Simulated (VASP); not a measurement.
O, 8 atoms in the cell. It takes space group C2/m (No. 12, monoclinic). The conventional cell has a = 7.315 Å, b = 5.241 Å, c = 3.604 Å, α = 90.00°, β = 114.61°, γ = 90.00°. O (site symmetry m) has 1 O at 1.20 Å within 1.6 Å. O (site symmetry m) has 1 O at 1.20 Å within 1.6 Å. O (site symmetry 1) has 1 O at 1.20 Å within 1.6 Å. 

| Quantity | Value |
| --- | --- |
| Program | VASP 6.6.1 |
| Task | single point |
| Functional | PBE |
| Potentials or basis | VASP PAW PBE potentials, release 64 (O) |
| Cutoff | 520 eV |
| k mesh | 8 × 8 × 10 |
| Occupations | gaussian, width 0.05 eV |
| Spin | no spin polarisation |
| Dipole correction | no |
| Further INCAR settings | ALGO = Normal; EDIFF = 1e-06; NBANDS = 34 |

Potentials or basis: VASP PAW PBE potentials, release 64 (O).

The run is started by

```sh
$ cat potpaw_PBE.64/O/POTCAR > POTCAR
$ mpirun -np 1 vasp_std > vasp.out
```

Hardware: 1 thread of Intel(R) Xeon(R) Platinum 8259CL CPU @ 2.50GHz (Skylake/Cascade Lake) (shared host).

Question: Estimate the wall time of this run.

Answer: Wall time 4.2 min on 1 thread of Intel(R) Xeon(R) Platinum 8259CL CPU @ 2.50GHz (Skylake/Cascade Lake), on a shared host, peak memory 0.35 GiB. Counts: scf iterations 12, k points 186.
